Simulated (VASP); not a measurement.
# WSe2 (P6_3/mmc) in VASP: single point with PBEsol+U

Aim: the single point of WSe2 with PBEsol+U.

Program: VASP 6.6.1. These are calculated values, not measurements. Logs are shortened: lines on timing, memory, paths and dates and some standing lists are left out, and cuts for length are marked.

## Step 1: The cell of the first run

Symmetry: P6_3/mmc, No. 194, hexagonal system. The conventional cell has a = 3.290 Å, b = 3.290 Å, c = 12.970 Å, α = 90.00°, β = 90.00°, γ = 120.00°. W (site symmetry -6m2) has 6 Se at 2.53 Å and 6 W at 3.29 Å within 3.3 Å. Within 3.4 Å of Se (site symmetry 3m) lie 3 W at 2.53 Å and 7 Se at 3.29 to 3.35 Å.

## Step 2: Single point, PBEsol+U, collinear spin, zero start

Contents of INCAR:

```
PREC = Accurate ; ENCUT = 520
EDIFF = 1E-7 ; ISMEAR = 0
SIGMA = 0.05 ; LREAL = F
LASPH = T ; NELM = 150
ALGO = Normal ; ISIF = 2
LWAVE = F ; LCHARG = F
ISPIN = 2 ; MAGMOM = 0 0 0 0 0 0
LORBIT = 11 ; LMAXMIX = 4
LDAU = T ; LDAUTYPE = 1
LDAUL = 2 -1 ; LDAUU = 4 0
LDAUJ = 0.5 0 ; LDAUPRINT = 1
GGA = PS ; NBANDS = 39
```

Contents of KPOINTS:

```
regular mesh
0
Gamma
  7 7 2
```

Contents of POSCAR:

```
WSe2
1.0
    3.2899988200      0.0000000000      0.0000000000
   -1.6449994100      2.8492225500      0.0000000000
    0.0000000000      0.0000000000     12.9700014400
W Se
2 4
Direct
    0.3333333333      0.6666666667      0.2500000000
    0.6666666667      0.3333333333      0.7500000000
    0.3333333333      0.6666666667      0.6210000000
    0.6666666667      0.3333333333      0.1210000000
    0.3333333333      0.6666666667      0.8790000000
    0.6666666667      0.3333333333      0.3790000000
```

Potentials or basis: VASP PAW PBE potentials, release 64 (W_sv, Se).

Launch:

```bash
cat potpaw_PBE.64/W_sv/POTCAR potpaw_PBE.64/Se/POTCAR > POTCAR
mpirun -np 1 vasp_std > vasp.out
```

OUTCAR:

```text
PREC = Accurate
   ENCUT = 520
   EDIFF = 1E-7
   ISMEAR = 0
   LREAL = F
   LASPH = T
   NELM = 150
   ISIF = 2
   ISPIN = 2
   LORBIT = 11
   GGA = PS

 ion  position               nearest neighbor table
   1  0.333  0.667  0.250-   4 2.53   6 2.53   4 2.53   6 2.53   4 2.53   6 2.53
   2  0.667  0.333  0.750-   3 2.53   5 2.53   3 2.53   5 2.53   3 2.53   5 2.53
   3  0.333  0.667  0.621-   2 2.53   2 2.53   2 2.53
   4  0.667  0.333  0.121-   1 2.53   1 2.53   1 2.53
   5  0.333  0.667  0.879-   2 2.53   2 2.53   2 2.53
   6  0.667  0.333  0.379-   1 2.53   1 2.53   1 2.53

  LATTYP: Found a hexagonal cell.
 ALAT       =     3.2899988200
 C/A-ratio  =     3.9422510917

  Lattice vectors:

 A1 = (   3.2899988200,   0.0000000000,   0.0000000000)
 A2 = (  -1.6449994100,   2.8492225500,   0.0000000000)
 A3 = (   0.0000000000,   0.0000000000,  12.9700014400)

Analysis of symmetry for initial positions (statically):
=====================================================================
 Subroutine PRICEL returns:
 Original cell was already a primitive cell.

 Routine SETGRP: Setting up the symmetry group for a
 hexagonal supercell.

 Subroutine GETGRP returns: Found 24 space group operations
 (whereof 12 operations were pure point group operations)
 out of a pool of 24 trial point group operations.

The static configuration has the point symmetry D_3d.
 The point group associated with its full space group is D_6h.

Analysis of symmetry for dynamics (positions and initial velocities):
=====================================================================
 Subroutine PRICEL returns:
 Original cell was already a primitive cell.

 Routine SETGRP: Setting up the symmetry group for a
 hexagonal supercell.

 Subroutine GETGRP returns: Found 24 space group operations
 (whereof 12 operations were pure point group operations)
 out of a pool of 24 trial point group operations.

The dynamic configuration has the point symmetry D_3d.
 The point group associated with its full space group is D_6h.

Analysis of structural, dynamic, and magnetic symmetry:
=====================================================================
 Subroutine PRICEL returns:
[... 216 lines left out ...]
  o =  0.3543  v =  0.0000  0.0000  1.0000  0.0000 -0.0000  0.0000  0.0000  0.0000  0.0000  0.0000      0.0000  0.0000  0.0000  0.0000  0.0000  0.0000  0.0000  0.0000  0.0000  0.0000
  o =  0.3543  v =  0.0000  0.0000  0.0000  0.0000  0.0000  0.0000 -0.0000 -1.0000 -0.0000  0.0000      0.0000  0.0000  0.0000  0.0000  0.0000  0.0000  0.0000  0.0000  0.0000  0.0000

 number of electron      51.9999991 magnetization      -0.0000000

 Free energy of the ion-electron system (eV)
  ---------------------------------------------------
  ext. energy  EPLUGINS =         0.00000000
  ---------------------------------------------------
  free energy    TOTEN  =       -38.69788738 eV

  energy without entropy =      -38.69788738  energy(sigma->0) =      -38.69788738

 E-fermi :   6.6394     XC(G=0): -10.9163

 val. band max:        6.2646957714   @ k =   0.0000   0.0000   0.0000
 cond. band min:       7.3345638547   @ k =   0.1429   0.1429   0.0000
 fundamental gap:      1.0698680832
 Fermi energy:         6.6394499018

 spin component 1

 k-point     1 :       0.0000    0.0000    0.0000
  band No.  band energies     occupation
      1     -68.5889      1.00000
      2     -68.5889      1.00000
      3     -32.7979      1.00000
      4     -32.7978      1.00000
      5     -32.6817      1.00000
      6     -32.6817      1.00000
[... 645 lines left out ...]
     37      12.9460      0.00000
     38      12.9460      0.00000
 Fermi energy:         6.6394499018

 spin component 2

 k-point     1 :       0.0000    0.0000    0.0000
  band No.  band energies     occupation
      1     -68.5889      1.00000
      2     -68.5889      1.00000
      3     -32.7979      1.00000
      4     -32.7978      1.00000
      5     -32.6817      1.00000
      6     -32.6817      1.00000
[... 645 lines left out ...]
     37      12.9460      0.00000
     38      12.9460      0.00000
 [bands above 38 left out]

------------------------ aborting loop because EDIFF is reached ----------------------------------------

  FORCE on cell =-STRESS in cart. coord.  units (eV):
  Direction    XX          YY          ZZ          XY          YZ          ZX
  --------------------------------------------------------------------------------------
  -------------------------------------------------------------------------------------
  Total        0.7073756      0.7073756      2.0124290      0.0000000      0.0000000     -0.0000000
  in kB        9.3217729      9.3217729     26.5197240      0.0000000      0.0000000     -0.0000000
  external PRESSURE =      15.0544233 kB  Pullay stress =       0.0000000 kB

 VOLUME and BASIS-vectors are now :
 -----------------------------------------------------------------------------
  energy-cutoff  :      520.00
  volume of cell :      121.58
      direct lattice vectors                 reciprocal lattice vectors
     3.289998820  0.000000000  0.000000000     0.303951477  0.175486467  0.000000000
    -1.644999410  2.849222550  0.000000000     0.000000000  0.350972935  0.000000000
     0.000000000  0.000000000 12.970001440     0.000000000  0.000000000  0.077100994

 POSITION                                       TOTAL-FORCE (eV/Angst)
 -----------------------------------------------------------------------------------
     -0.00000      1.89948      3.24250         0.000000     -0.000000     -0.000000
      1.64500      0.94974      9.72750         0.000000     -0.000000     -0.000000
     -0.00000      1.89948      8.05437        -0.000000      0.000000     -0.225459
      1.64500      0.94974      1.56937        -0.000000     -0.000000     -0.225459
     -0.00000      1.89948     11.40063        -0.000000      0.000000      0.225459
      1.64500      0.94974      4.91563        -0.000000     -0.000000      0.225459
 -----------------------------------------------------------------------------------
    total drift:                               -0.000000      0.000000     -0.000000

  FREE ENERGIE OF THE ION-ELECTRON SYSTEM (eV)
  ---------------------------------------------------
  free  energy   TOTEN  =       -38.6978873760 eV

  energy  without entropy=      -38.6978873760  energy(sigma->0) =      -38.69788738

 total charge

# of ion       s       p       d       tot
------------------------------------------
    1        2.325   6.292   3.292  11.909
    2        2.325   6.292   3.292  11.909
    3        1.476   2.354   0.073   3.903
    4        1.476   2.354   0.073   3.903
    5        1.476   2.354   0.073   3.903
    6        1.476   2.354   0.073   3.903
--------------------------------------------------
tot         10.554  22.002   6.874  39.430

 magnetization (x)

# of ion       s       p       d       tot
------------------------------------------
    1       -0.000   0.000  -0.000  -0.000
    2       -0.000   0.000  -0.000  -0.000
    3       -0.000   0.000  -0.000   0.000
    4       -0.000   0.000  -0.000   0.000
    5       -0.000   0.000  -0.000   0.000
    6       -0.000   0.000  -0.000   0.000
--------------------------------------------------
tot         -0.000   0.000  -0.000  -0.000
```

stdout:

```text
POSCAR found type information on POSCAR W Se
 POSCAR found :  2 types and       6 ions
 scaLAPACK will be used
 -----------------------------------------------------------------------------
|                                                                             |
|                                                                             |
|     You enforced a specific xc type in the INCAR file but a different       |
|     I HOPE YOU KNOW WHAT YOU ARE DOING!                                     |
|                                                                             |
 -----------------------------------------------------------------------------

 LDA part: xc-table for (Slater+PW92), standard interpolation
 POSCAR, INCAR and KPOINTS ok, starting setup
 FFT: planning ... GRIDC
 FFT: planning ... GRID_SOFT
 FFT: planning ... GRID
 WAVECAR not read
 entering main loop
```

Wall time 2.9 min (1 thread of Intel Xeon 8481C, shared host); peak memory 0.32 GiB.

What came out:

```yaml
Free_energy: -38.6979 eV
Pressure: 1.5 GPa
Largest_force: 0.225 eV/Å
Band_gap_on_the_k_mesh: 1.07 eV (least direct gap 1.95 eV)
Net_moment: 0.00 μB per cell
Valence_electrons_inside_the_program's_atomic_spheres: W 11.91; Se 3.90
```

Forces on the atoms (eV/Å):
```
W    0.000  0.000  0.000
W    0.000  0.000  0.000
Se   0.000  0.000 -0.225
Se   0.000  0.000 -0.225
Se   0.000  0.000  0.225
Se   0.000  0.000  0.225
```

Stress tensor (GPa, compression positive):
```
0.93 0.00 0.00
0.00 0.93 0.00
0.00 0.00 2.65
```

Eigenvalues of the final occupation matrices:
```csv
site,spin,trace,eigenvalues
site 1 d,1,1.67,0.33 0.33 0.33 0.33 0.35
site 1 d,2,1.67,0.33 0.33 0.33 0.33 0.35
site 2 d,1,1.67,0.33 0.33 0.33 0.33 0.35
site 2 d,2,1.67,0.33 0.33 0.33 0.33 0.35
```

Caveat: the PAW data sets were made with another functional, which shifts forces and pressure a little; spin-orbit coupling is left out, which moves the levels of the heavy elements; this functional lacks dispersion, which binds layers or chains, so the pressure and a relaxed spacing across them are unreliable.
